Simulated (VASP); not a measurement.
# C41O in VASP: further runs

Runs on C41O. Level: PBE+D3(BJ). Tasks: single point.

All numbers are computed with VASP 6.6.1; they aren't measurements. Logs are shortened: lines on timing, memory, paths and dates and some standing lists are left out, and cuts for length are marked.

**1. The cell of the first run**

The cell holds a slab with vacuum, 42 atoms: a = 7.295 Å, b = 8.539 Å, c = 23.581 Å, α = 90.00°, β = 90.00°, γ = 112.97°.

**2. Single point, PBE+D3(BJ)**

File INCAR:

```
ALGO = Normal
DIPOL = 0.5 0.5 0.285
EDIFF = 1E-6
ENCUT = 520
GGA = PE
IDIPOL = 3
ISIF = 2
ISMEAR = 0
IVDW = 12
LASPH = T
LCHARG = T
LDIPOL = T
LELF = T
LREAL = Auto
LUSENCCL = F
LVACPOTAV = T
LVHAR = T
LWAVE = F
NBANDS = 112
NELM = 100
PREC = Accurate
SIGMA = 0.05
```

File KPOINTS:

```
k-points
0
Gamma
  4 4 1
```

File POSCAR:

```
C41O
1.0
    7.2946484380      0.0000000000      0.0000000000
   -3.3317658956      7.8620301879      0.0000000000
    0.0000000000      0.0000000000     23.5809581711
C O
41 1
Direct
    0.2500899670      0.1666966556      0.1696283913
    0.2500899670      0.6666966556      0.1696283913
    0.7500899670      0.1666966556      0.1696283913
    0.7500899670      0.6666966556      0.1696283913
    0.2499100331      0.3333033444      0.1696283913
    0.2499100331      0.8333033444      0.1696283913
    0.7499100330      0.3333033444      0.1696283913
    0.7499100331      0.8333033444      0.1696283913
    0.2500899670      0.4166966557      0.2218942371
    0.2500899670      0.9166966557      0.2218942371
    0.7500899670      0.4166966557      0.2218942371
    0.7500899670      0.9166966557      0.2218942371
    0.2499100331      0.0833033444      0.2218942371
    0.2499100331      0.5833033444      0.2218942371
    0.7499100331      0.0833033444      0.2218942371
    0.7499100331      0.5833033444      0.2218942371
    0.2500106166      0.1676584830      0.2741412246
    0.2500106166      0.6676584830      0.2741412246
    0.7500106166      0.1676584830      0.2741412246
    0.7500106166      0.6676584830      0.2741412246
    0.2499893834      0.3323415170      0.2741412246
    0.2499893834      0.8323415170      0.2741412246
    0.7499893834      0.3323415170      0.2741412246
    0.7499893834      0.8323415170      0.2741412246
    0.2500643137      0.4183240206      0.3266192408
    0.2500643137      0.9183240206      0.3266192408
    0.7500643137      0.4183240206      0.3266192408
    0.7500643137      0.9183240206      0.3266192408
    0.2499356863      0.0816759794      0.3266192408
    0.2499356863      0.5816759794      0.3266192408
    0.7499356863      0.0816759794      0.3266192408
    0.7499356863      0.5816759794      0.3266192408
    0.2498811848      0.1772167637      0.3744953071
    0.2498811848      0.6772167637      0.3744953071
    0.7498811848      0.1772167637      0.3744953071
    0.7498811848      0.6772167637      0.3744953071
    0.2501188152      0.3227832363      0.3744953071
    0.2501188152      0.8227832363      0.3744953071
    0.7501188152      0.3227832363      0.3744953071
    0.7501188152      0.8227832363      0.3744953071
    0.2498811848      0.1772167637      0.5377626337
    0.2498811848      0.1772167637      0.4889944712
```

Potentials or basis: VASP PAW PBE potentials, release 64 (C, O).

Launch:

```sh
> cat potpaw_PBE.64/C/POTCAR potpaw_PBE.64/O/POTCAR > POTCAR
> mpirun -np 1 vasp_std > vasp.out
```

OUTCAR:

```text
EDIFF = 1E-6
   ENCUT = 520
   GGA = PE
   ISIF = 2
   ISMEAR = 0
   IVDW = 12
   LASPH = T
   LREAL = Auto
   NELM = 100
   PREC = Accurate
 IVDW          = 12

 ion  position               nearest neighbor table
   1  0.250  0.167  0.170-  13 1.42   5 1.42
   2  0.250  0.667  0.170-  14 1.42   6 1.42
   3  0.750  0.167  0.170-  15 1.42   7 1.42
   4  0.750  0.667  0.170-  16 1.42   8 1.42
   5  0.250  0.333  0.170-   9 1.42   1 1.42
   6  0.250  0.833  0.170-  10 1.42   2 1.42
   7  0.750  0.333  0.170-  11 1.42   3 1.42
   8  0.750  0.833  0.170-  12 1.42   4 1.42
   9  0.250  0.417  0.222-   5 1.42  14 1.42  21 1.43
  10  0.250  0.917  0.222-   6 1.42  13 1.42  22 1.43
  11  0.750  0.417  0.222-   7 1.42  16 1.42  23 1.43
  12  0.750  0.917  0.222-   8 1.42  15 1.42  24 1.43
  13  0.250  0.083  0.222-   1 1.42  10 1.42  17 1.43
  14  0.250  0.583  0.222-   2 1.42   9 1.42  18 1.43
[... 16 lines left out ...]
  31  0.750  0.082  0.327-  35 1.39  28 1.40  19 1.44
  32  0.750  0.582  0.327-  36 1.39  27 1.40  20 1.44
  33  0.250  0.177  0.374-  37 1.24  29 1.39
  34  0.250  0.677  0.374-  38 1.24  30 1.39
  35  0.750  0.177  0.374-  39 1.24  31 1.39
  36  0.750  0.677  0.374-  40 1.24  32 1.39
  37  0.250  0.323  0.374-  33 1.24  25 1.39
  38  0.250  0.823  0.374-  34 1.24  26 1.39
  39  0.750  0.323  0.374-  35 1.24  27 1.39
  40  0.750  0.823  0.374-  36 1.24  28 1.39
  41  0.250  0.177  0.538-  42 1.15
  42  0.250  0.177  0.489-  41 1.15

  LATTYP: Found a simple monoclinic cell.
 ALAT       =     7.2946484380
 B/A-ratio  =     3.2326380595
 C/A-ratio  =     1.1705654015
 COS(beta)  =    -0.3901884672

  Lattice vectors:

 A1 = (   7.2946484380,   0.0000000000,   0.0000000000)
 A2 = (   0.0000000000,   0.0000000000, -23.5809581711)
 A3 = (  -3.3317658956,   7.8620301879,   0.0000000000)

Analysis of symmetry for initial positions (statically):
=====================================================================
 Subroutine PRICEL returns:
 Original cell was already a primitive cell.

 Routine SETGRP: Setting up the symmetry group for a
 simple monoclinic supercell.

 Subroutine GETGRP returns: Found  1 space group operations
 (whereof  1 operations were pure point group operations)
 out of a pool of  4 trial point group operations.

The static configuration has the point symmetry C_1 .

Analysis of symmetry for dynamics (positions and initial velocities):
=====================================================================
 Subroutine PRICEL returns:
[... 184 lines left out ...]
   PSTRESS=    0.0 pullay stress
   NELECT =     170.0000    total number of electrons
   NUPDOWN=      -1.0000    fix difference up-down
   EMIN   =  10.00;   EMAX   =-10.00  energy-range for DOS
   EFERMI =   0.00;   METHOD = LEGACY
   ISMEAR =     0;   SIGMA  =   0.05  broadening in eV -4-tet -1-fermi 0-gaus
   EFERMI_NEDOS =   21; number of points for ismear=-14 and -15
   IALGO  =     38    algorithm
   IMIX   =      4    mixing-type and parameters
     AMIX     =   0.40;   BMIX     =  1.00
     AMIX_MAG =   1.60;   BMIX_MAG =  1.00
  volume/ion in A,a.u.               =      32.20       217.29
  Fermi-wavevector in a.u.,A,eV,Ry     =   0.820083  1.549732  9.150402  0.672536
  Thomas-Fermi vector in A             =   1.931002
   LORBIT       =      0    0 simple, 1 ext, 2 COOP (PROOUT), +10 PAW based schemes
   GGA     = PE    functional components
   LHFCALC =     F    Hartree Fock is set to
   AEXX    =    0.0000 exact exchange contribution
   IVDW    =    12    specifies the selected vdW correction
   LEPSILON=     F    determine dielectric tensor
   LRPA    =     F    only Hartree local field effects (RPA)
 non-spin polarized calculation
 Gauss-broadening in eV      SIGMA  =   0.05
  energy-cutoff  :      520.00
  volume of cell :     1352.39
 maximum number of plane-waves:     36453
   NGX = 27   NGY = 31   NGZ = 87

 dipolmoment           0.000000      0.000000      0.119894 electrons x Angstroem

 number of electron     169.9999998 magnetization

 dipolmoment           0.000000      0.000000     -0.301417 electrons x Angstroem

 Free energy of the ion-electron system (eV)
  ---------------------------------------------------
  ext. energy  EPLUGINS =         0.00000000
  ---------------------------------------------------
  free energy    TOTEN  =      -344.70394267 eV

  energy without entropy =     -344.68783908  energy(sigma->0) =     -344.69589088

 E-fermi :  -3.2352     XC(G=0):  -3.7099

 val. band max:       -3.2391154836   @ k =   0.5000   0.2500   0.0000
 cond. band min:      -3.2295873721   @ k =  -0.2500   0.2500   0.0000
 fundamental gap:      0.0095281115
 Fermi energy:        -3.2351686701

 k-point     1 :       0.0000    0.0000    0.0000
  band No.  band energies     occupation
      1     -26.9944      2.00000
      2     -21.9991      2.00000
      3     -21.7190      2.00000
      4     -20.6260      2.00000
      5     -20.5001      2.00000
      6     -20.3654      2.00000
[... 989 lines left out ...]
     96      -0.3169      0.00000
     97      -0.3133      0.00000
 [bands above 97 left out]

------------------------ aborting loop because EDIFF is reached ----------------------------------------

 Edisp (eV)   -4.76429

 E8    (eV) :    -1.4165

  FORCE on cell =-STRESS in cart. coord.  units (eV):
  Direction    XX          YY          ZZ          XY          YZ          ZX
  --------------------------------------------------------------------------------------
  -------------------------------------------------------------------------------------
  Total      -0.04003    -5.63561    -9.29108     2.35456    -0.20339     0.08802
  in kB      -0.04742    -6.67653   -11.00719     2.78946    -0.24095     0.10428
  external pressure =       -5.91 kB  Pullay stress =        0.00 kB

 VOLUME and BASIS-vectors are now :
 -----------------------------------------------------------------------------
  energy-cutoff  :      520.00
  volume of cell :     1352.39
      direct lattice vectors                 reciprocal lattice vectors
     7.294648438  0.000000000  0.000000000     0.137086798  0.058094552 -0.000000000
    -3.331765896  7.862030188  0.000000000     0.000000000  0.127193610  0.000000000
     0.000000000  0.000000000 23.580958171     0.000000000 -0.000000000  0.042407098

 POSITION                                       TOTAL-FORCE (eV/Angst)
 -----------------------------------------------------------------------------------
      1.26892      1.31057      4.00000        -2.579013      6.084750      1.100570
     -0.39696      5.24159      4.00000        -2.574842      6.075287      1.102760
      4.91625      1.31057      4.00000        -2.575044      6.075874      1.103128
      3.25037      5.24159      4.00000        -2.574888      6.076081      1.103175
      0.71252      2.62044      4.00000         2.579425     -6.084968      1.100080
     -0.95337      6.55146      4.00000         2.574992     -6.074829      1.103637
[... 34 lines left out ...]
      1.23235      1.39328     12.68096        -0.007004      0.004261     -0.660604
      1.23235      1.39328     11.53096         0.046935     -0.112942      1.148946
 -----------------------------------------------------------------------------------
    total drift:                               -0.003929     -0.005689     -0.081604

  FREE ENERGIE OF THE ION-ELECTRON SYSTEM (eV)
  ---------------------------------------------------
  free  energy   TOTEN  =      -349.4682299210 eV

  energy  without entropy=     -349.4521263293  energy(sigma->0) =     -349.46017813

 vacuum level on the upper side and lower side of the slab         2.324         3.276
```

stdout:

```text
Offloading initialized ...    1 GPUs detected
 POSCAR found type information on POSCAR C O
 POSCAR found :  2 types and      42 ions
 scaLAPACK will be used selectively (only on CPU)
 LDA part: xc-table for (Slater+PW92), standard interpolation
 POSCAR, INCAR and KPOINTS ok, starting setup
 FFT: planning ... GRIDC
 FFT: planning ... GRID_SOFT
 FFT: planning ... GRID
 WAVECAR not read
 entering main loop
 -----------------------------------------------------------------------------
|                                                                             |
|           W    W    AA    RRRRR   N    N  II  N    N   GGGG   !!!           |
|           W    W   A  A   R    R  NN   N  II  NN   N  G    G  !!!           |
|           W    W  A    A  R    R  N N  N  II  N N  N  G       !!!           |
|           W WW W  AAAAAA  RRRRR   N  N N  II  N  N N  G  GGG   !            |
|           WW  WW  A    A  R   R   N   NN  II  N   NN  G    G                |
|           W    W  A    A  R    R  N    N  II  N    N   GGGG   !!!           |
|                                                                             |
|     Did not find any points to average over, which means that no vacuum     |
|     field-free region was found. Please increase the size of  your cell     |
|     in the dimension of the dipole correction to obtain accurate            |
|     workfunction values.                                                    |
|                                                                             |
 -----------------------------------------------------------------------------
```

Run time: 4.6 min. Hardware: 1 × NVIDIA H100 80GB with 1 thread of AMD EPYC 7R13 (Zen 3), shared host; peak memory 2.4 GiB.

What came out:

```yaml
Free_energy: -349.4682 eV
Largest_force: 6.700 eV/Å
Band_gap_on_the_k_mesh: 0.01 eV (least direct gap 0.03 eV)
Dispersion_energy_per_atom: -0.113 eV
```

Forces in eV/Å, atoms in the order of the input:
```
C   -2.579  6.085  1.101
C   -2.575  6.075  1.103
C   -2.575  6.076  1.103
C   -2.575  6.076  1.103
C    2.579 -6.085  1.100
C    2.575 -6.075  1.104
C    2.575 -6.076  1.103
C    2.575 -6.076  1.103
C   -0.158  0.371 -1.157
C   -0.161  0.381 -1.158
C   -0.161  0.381 -1.156
C   -0.161  0.381 -1.157
C    0.161 -0.380 -1.155
C    0.162 -0.383 -1.158
C    0.162 -0.381 -1.156
C    0.161 -0.381 -1.157
C    0.000  0.001  0.003
C    0.000  0.002  0.018
C    0.003 -0.005  0.018
C    0.003 -0.005  0.018
C   -0.013  0.030 -0.006
C    0.000  0.001  0.015
C   -0.002  0.005  0.019
C   -0.002  0.005  0.018
C    0.037 -0.061 -0.028
C    0.001  0.024 -0.023
C    0.000  0.025 -0.014
C    0.001  0.024 -0.015
C   -0.002 -0.020  0.041
C    0.003 -0.032 -0.013
C    0.000 -0.024 -0.015
C    0.000 -0.024 -0.014
C   -0.017  0.044 -0.346
C    0.031 -0.070  0.045
C    0.039 -0.087  0.057
C    0.037 -0.086  0.051
C   -0.054  0.125 -0.048
C   -0.031  0.072  0.055
C   -0.040  0.086  0.053
C   -0.037  0.088  0.055
C   -0.007  0.004 -0.661
O    0.047 -0.113  1.149
```

**3. Single point, PBE+D3(BJ)**

File INCAR:

```
  PREC = Accurate
  ENCUT = 520
  EDIFF = 1E-6
  ISMEAR = 0
  SIGMA = 0.05
  LREAL = Auto
  LASPH = True
  NELM = 60
  ALGO = Normal
  ISIF = 2
  LWAVE = False
  LCHARG = False
  LDIPOL = True
  IDIPOL = 3
  DIPOL = 0.5 0.5 0.285
  GGA = PE
  IVDW = 12
  NBANDS = 112
  LUSENCCL = False
```

File KPOINTS:

```
Automatic mesh
0
Gamma
  4 4 1
```

POSCAR, as its differences from that of step 2:

```diff
@@ -48,3 +48,3 @@
     0.7501188152      0.8227832363      0.3744953071
-    0.2498811848      0.1772167637      0.5377626337
-    0.2498811848      0.1772167637      0.4889944712
+    0.2498811848      0.4272167637      0.5377626337
+    0.2498811848      0.4272167637      0.4889944712
```

Potentials or basis: VASP PAW PBE potentials, release 64 (C, O).

Launch:

```sh
> cat potpaw_PBE.64/C/POTCAR potpaw_PBE.64/O/POTCAR > POTCAR
> mpirun -np 1 vasp_std > vasp.out
```

Wall time 3.2 min (1 × NVIDIA H100 80GB with 1 thread of AMD EPYC 7R13 (Zen 3), shared host); peak memory 2.4 GiB.

The run converged. Its results:

```
Free energy                : -349.5693 eV
Largest force              : 6.699 eV/Å
Band gap on the k mesh     : 0.01 eV (least direct gap 0.03 eV)
Dispersion energy per atom : -0.113 eV
```

Forces on the atoms (eV/Å):
```
C   -2.579  6.083  1.102
C   -2.576  6.077  1.103
C   -2.577  6.081  1.104
C   -2.578  6.081  1.104
C    2.579 -6.083  1.102
C    2.576 -6.076  1.102
C    2.577 -6.080  1.103
C    2.578 -6.081  1.104
C   -0.163  0.383 -1.153
C   -0.162  0.382 -1.158
C   -0.162  0.382 -1.156
C   -0.162  0.382 -1.157
C    0.160 -0.375 -1.157
C    0.163 -0.383 -1.156
C    0.162 -0.382 -1.156
C    0.163 -0.382 -1.157
C    0.011 -0.025  0.007
C    0.000  0.001  0.014
C    0.002 -0.004  0.017
C    0.003 -0.005  0.017
C    0.001 -0.003  0.012
C   -0.001  0.002  0.019
C   -0.003  0.005  0.017
C   -0.002  0.005  0.017
C   -0.008  0.046  0.056
C   -0.001  0.027 -0.010
C    0.000  0.026 -0.014
C   -0.001  0.027 -0.013
C   -0.024  0.030 -0.025
C    0.004 -0.033  0.000
C    0.001 -0.027 -0.013
C    0.000 -0.026 -0.014
C    0.030 -0.067  0.106
C    0.012 -0.025  0.016
C    0.038 -0.080  0.052
C    0.036 -0.083  0.056
C    0.033 -0.082 -0.208
C   -0.021  0.047  0.057
C   -0.036  0.083  0.056
C   -0.036  0.081  0.051
C   -0.001 -0.012 -0.701
O   -0.036  0.083  0.854
```

Levels at points of the mesh, in eV from the valence-band top:
```csv
k point,band 82,band 83,band 84,band 85,band 86,band 87,band 88,band 89
"(0.00, 0.00, 0.00)",-0.87,-0.80,-0.20,-0.02,0.03,0.58,0.64,0.75
"(0.50, 0.00, 0.00)",-0.91,-0.91,-0.14,-0.13,0.24,0.24,0.82,0.88
"(0.00, 0.50, 0.00)",-1.03,-1.03,-1.02,-1.02,0.58,0.58,0.60,0.61
"(0.50, 0.50, 0.00)",-1.11,-1.11,-0.76,-0.76,0.47,0.48,0.69,0.70
```
